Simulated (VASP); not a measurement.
# Sn (I4_1/amd) in VASP: notebook, part 2 of 2

VASP 6.6.1. Earlier steps stand in the parts before.

## Step 3: Electric field gradients, PBE (28.76 Å³/atom)

This run uses another cell than the first one, of 28.76 Å³/atom.

Contents of INCAR:

```
SYSTEM = Sn
PREC = Accurate
ENCUT = 520
EDIFF = 1E-8
ISMEAR = -1
SIGMA = 0.05
LREAL = .False.
LASPH = .True.
NELM = 60
ALGO = Normal
ISIF = 2
LWAVE = .False.
LCHARG = .False.
GGA = PE
LEFG = .True.
NBANDS = 21
```

Contents of KPOINTS:

```
regular mesh
0
Gamma
  12 12 12
  0 0 0
```

Contents of POSCAR:

```
Sn
1.0
   -2.9788309508      2.9788309508      1.6203478496
    2.9788309508     -2.9788309508      1.6203478496
    2.9788309508      2.9788309508     -1.6203478496
Sn
2
Direct
    0.7500000000      0.2500000000      0.5000000000
    0.0000000000      0.0000000000      0.0000000000
```

Potentials or basis: VASP PAW PBE potentials, release 64 (Sn_d).

Launch:

```console
$ cat potpaw_PBE.64/Sn_d/POTCAR > POTCAR
$ mpirun -np 1 vasp_std > vasp.out
```

OUTCAR:

```text
SYSTEM = Sn
   PREC = Accurate
   ENCUT = 520
   EDIFF = 1E-8
   ISMEAR = -1
   LREAL = .False.
   LASPH = .True.
   NELM = 60
   ISIF = 2
   GGA = PE

 ion  position               nearest neighbor table
   1  0.750  0.250  0.500-   2 3.09   2 3.09   2 3.09   2 3.09
   2  0.000  0.000  0.000-   1 3.09   1 3.09   1 3.09   1 3.09

  LATTYP: Found a body centered tetragonal cell.
 ALAT       =     5.9576619016
 C/A-ratio  =     0.5439542815

  Lattice vectors:

 A1 = (  -2.9788309508,   2.9788309508,   1.6203478496)
 A2 = (   2.9788309508,  -2.9788309508,   1.6203478496)
 A3 = (   2.9788309508,   2.9788309508,  -1.6203478496)

Analysis of symmetry for initial positions (statically):
=====================================================================
 Subroutine PRICEL returns:
 Original cell was already a primitive cell.

 Routine SETGRP: Setting up the symmetry group for a
 body centered tetragonal supercell.

 Subroutine GETGRP returns: Found 16 space group operations
 (whereof  8 operations were pure point group operations)
 out of a pool of 16 trial point group operations.

The static configuration has the point symmetry D_2d.
 The point group associated with its full space group is D_4h.

Analysis of symmetry for dynamics (positions and initial velocities):
=====================================================================
 Subroutine PRICEL returns:
 Original cell was already a primitive cell.

 Routine SETGRP: Setting up the symmetry group for a
 body centered tetragonal supercell.

 Subroutine GETGRP returns: Found 16 space group operations
 (whereof  8 operations were pure point group operations)
 out of a pool of 16 trial point group operations.

The dynamic configuration has the point symmetry D_2d.
 The point group associated with its full space group is D_4h.

 Subroutine INISYM returns: Found 16 space group operations
 (whereof  8 operations are pure point group operations),
 and found     1 'primitive' translations

----------------------------------------------------------------------------------------

                                     Primitive cell

  volume of cell :      57.5122

  direct lattice vectors                    reciprocal lattice vectors
    -2.978830951  2.978830951  1.620347850     0.000000000  0.167851083  0.308575717
     2.978830951 -2.978830951  1.620347850     0.167851083  0.000000000  0.308575717
     2.978830951  2.978830951 -1.620347850     0.167851083  0.167851083  0.000000000

  length of vectors
     4.513578937  4.513578937  4.513578937     0.351273340  0.351273340  0.237377277

  position of ions in fractional coordinates (direct lattice)
     0.750000000  0.250000000  0.500000000
     0.000000000  0.000000000  0.000000000

  ion indices of the primitive-cell ions
   primitive index   ion index
                 1           1
                 2           2

----------------------------------------------------------------------------------------

 KPOINTS: regular mesh

[... 73 lines left out ...]
   ISIF   =      2    stress and relaxation
   ISYM   =      2    0-nonsym 1-usesym 2-fastsym
   POTIM  = 0.5000    time-step for ionic-motion
   TEBEG  =    0.0;   TEEND  =   0.0 temperature during run
   PSTRESS=    0.0 pullay stress
   NELECT =      28.0000    total number of electrons
   NUPDOWN=      -1.0000    fix difference up-down
   EMIN   =  10.00;   EMAX   =-10.00  energy-range for DOS
   EFERMI =   0.00;   METHOD = LEGACY
   ISMEAR =    -1;   SIGMA  =   0.05  broadening in eV -4-tet -1-fermi 0-gaus
   EFERMI_NEDOS =   21; number of points for ismear=-14 and -15
   IALGO  =     38    algorithm
   IMIX   =      4    mixing-type and parameters
     AMIX     =   0.40;   BMIX     =  1.00
     AMIX_MAG =   1.60;   BMIX_MAG =  1.00
  volume/ion in A,a.u.               =      28.76       194.06
  Fermi-wavevector in a.u.,A,eV,Ry     =   1.287876  2.433734 22.566972  1.658626
  Thomas-Fermi vector in A             =   2.419864
   LORBIT       =      0    0 simple, 1 ext, 2 COOP (PROOUT), +10 PAW based schemes
   GGA     = PE    functional components
   LHFCALC =     F    Hartree Fock is set to
   AEXX    =    0.0000 exact exchange contribution
   IVDW    =     0    specifies the selected vdW correction
   LEPSILON=     F    determine dielectric tensor
   LRPA    =     F    only Hartree local field effects (RPA)
 non-spin polarized calculation
  energy-cutoff  :      520.00
  volume of cell :       57.51
 maximum number of plane-waves:      1572
 NGX is ok and might be reduce to    36

 number of electron      27.9999995 magnetization

 Free energy of the ion-electron system (eV)
  ---------------------------------------------------
  ext. energy  EPLUGINS =         0.00000000
  ---------------------------------------------------
  free energy    TOTEN  =        -7.61497194 eV

  energy without entropy =       -7.60652110  energy(sigma->0) =       -7.61074652

 E-fermi :   7.2739     XC(G=0): -10.0354

 val. band max:        7.2498344122   @ k =  -0.2500   0.2500   0.2500
 cond. band min:       7.2855974183   @ k =  -0.3333   0.1667   0.0833
 fundamental gap:      0.0357630061
 Fermi energy:         7.2738919504

 k-point     1 :       0.0000    0.0000    0.0000
  band No.  band energies     occupation
      1     -14.3025      2.00000
      2     -14.2362      2.00000
      3     -14.1935      2.00000
      4     -14.1880      2.00000
      5     -14.0633      2.00000
      6     -14.0633      2.00000
[... 565 lines left out ...]
     20      15.2380      0.00000
     21      15.8452      0.00000

 [... further k-points ...]

------------------------ aborting loop because EDIFF is reached ----------------------------------------

  FORCE on cell =-STRESS in cart. coord.  units (eV):
  Direction    XX          YY          ZZ          XY          YZ          ZX
  --------------------------------------------------------------------------------------
  -------------------------------------------------------------------------------------
  Total       -0.2345763     -0.2345763     -0.2167003      0.0000000     -0.0000000      0.0000000
  in kB       -6.5348361     -6.5348361     -6.0368473      0.0000000     -0.0000000      0.0000000
  external PRESSURE =      -6.3688398 kB  Pullay stress =       0.0000000 kB

 VOLUME and BASIS-vectors are now :
 -----------------------------------------------------------------------------
  energy-cutoff  :      520.00
  volume of cell :       57.51
      direct lattice vectors                 reciprocal lattice vectors
    -2.978830951  2.978830951  1.620347850     0.000000000  0.167851083  0.308575717
     2.978830951 -2.978830951  1.620347850     0.167851083  0.000000000  0.308575717
     2.978830951  2.978830951 -1.620347850     0.167851083  0.167851083  0.000000000

 POSITION                                       TOTAL-FORCE (eV/Angst)
 -----------------------------------------------------------------------------------
     -0.00000      2.97883      0.81017         0.000000     -0.000000     -0.000000
      0.00000      0.00000      0.00000        -0.000000      0.000000      0.000000
 -----------------------------------------------------------------------------------
    total drift:                               -0.000000      0.000000     -0.000000

  FREE ENERGIE OF THE ION-ELECTRON SYSTEM (eV)
  ---------------------------------------------------
  free  energy   TOTEN  =        -7.6149719366 eV

  energy  without entropy=       -7.6065210969  energy(sigma->0) =       -7.61074652

 Electric field gradients (V/A^2)
---------------------------------------------------------------------
 ion       V_xx      V_yy      V_zz      V_xy      V_xz      V_yz
---------------------------------------------------------------------
   1     -18.504   -18.504    37.008     0.002     0.002     0.002
   2     -18.504   -18.504    37.008     0.002     0.002     0.002
---------------------------------------------------------------------

 Electric field gradients after diagonalization (V/A^2)
 (convention: |V_zz| > |V_xx| > |V_yy|)
----------------------------------------------------------------------
 ion       V_xx      V_yy      V_zz     asymmetry (V_yy - V_xx)/ V_zz
----------------------------------------------------------------------
   1     -18.506   -18.502    37.008       0.000
   2     -18.506   -18.502    37.008       0.000
----------------------------------------------------------------------

           NMR quadrupolar parameters

 Cq : quadrupolar parameter    Cq=e*Q*V_zz/h
 eta: asymmetry parameters     (V_yy - V_xx)/ V_zz
 Q  : nuclear electric quadrupole moment in mb (millibarn)
----------------------------------------------------------------------
 ion       Cq(MHz)       eta       Q (mb)
----------------------------------------------------------------------
   1       0.089       0.000       1.000
   2       0.089       0.000       1.000
----------------------------------------------------------------------
```

OSZICAR:

```text
N       E                     dE             d eps       ncg     rms          rms(c)
DAV:   1     0.222731440614E+03    0.22273E+03   -0.14385E+04  6969   0.203E+03
DAV:   2     0.156501133986E+02   -0.20708E+03   -0.20297E+03  6886   0.456E+02
DAV:   3    -0.689239250840E+01   -0.22543E+02   -0.22393E+02  7954   0.135E+02
DAV:   4    -0.760167153053E+01   -0.70928E+00   -0.70893E+00  7792   0.266E+01
DAV:   5    -0.763073518924E+01   -0.29064E-01   -0.29063E-01  9818   0.506E+00    0.214E+00
DAV:   6    -0.761742256358E+01    0.13313E-01   -0.30011E-02  9261   0.239E+00    0.120E+00
DAV:   7    -0.761496401399E+01    0.24585E-02   -0.17894E-02  9290   0.182E+00    0.158E-01
DAV:   8    -0.761496321093E+01    0.80306E-06   -0.19538E-03  8243   0.578E-01    0.354E-02
DAV:   9    -0.761497261448E+01   -0.94036E-05   -0.62231E-05  9233   0.722E-02    0.987E-03
DAV:  10    -0.761497208523E+01    0.52925E-06   -0.61640E-06  8506   0.322E-02    0.155E-03
DAV:  11    -0.761497212947E+01   -0.44240E-07   -0.31092E-07  9136   0.650E-03    0.712E-04
DAV:  12    -0.761497192330E+01    0.20617E-06   -0.31311E-08  6784   0.206E-03    0.201E-04
DAV:  13    -0.761497194351E+01   -0.20214E-07   -0.27284E-09  4513   0.609E-04    0.503E-05
DAV:  14    -0.761497192669E+01    0.16828E-07   -0.11499E-09  4158   0.447E-04    0.288E-05
DAV:  15    -0.761497193878E+01   -0.12093E-07   -0.46361E-10  4093   0.290E-04    0.863E-06
DAV:  16    -0.761497193656E+01    0.22146E-08   -0.19651E-10  3983   0.176E-04
   1 F= -.76149719E+01 E0= -.76107465E+01  d E =-.845084E-02
```

stdout:

```text
POSCAR found type information on POSCAR Sn
 POSCAR found :  1 types and       2 ions
 scaLAPACK will be used
 LDA part: xc-table for (Slater+PW92), standard interpolation
 POSCAR, INCAR and KPOINTS ok, starting setup
 FFT: planning ... GRIDC
 FFT: planning ... GRID_SOFT
 FFT: planning ... GRID
 WAVECAR not read
 entering main loop
ion   1

ion   2
```

Run time: 2.5 min. Hardware: 1 thread of Intel Xeon Platinum 8488C (Sapphire Rapids), shared host; peak memory 0.31 GiB.

What came out:

```
Free energy                             : -7.6150 eV
Pressure                                : -0.6 GPa
Band gap on the k mesh                  : zero (bands 14 and 15 overlap by 3.87 eV)
Largest electric field gradient by atom : Sn +37.0 V/Å²
```

Electric field gradients, principal values (V/Å²):
| atom | least | middle | greatest (by size) |
| --- | --- | --- | --- |
| 1 Sn | -18.502 | -18.506 | 37.008 |
| 2 Sn | -18.502 | -18.506 | 37.008 |

Caveat: without QUAD_EFG the Cq values of the log hold for a quadrupole moment of 1 mb, not for the nuclei; spin-orbit coupling is left out, which moves the levels of the heavy elements.

The gap in the log of VASP goes by the Fermi energy; the results here count the filled bands.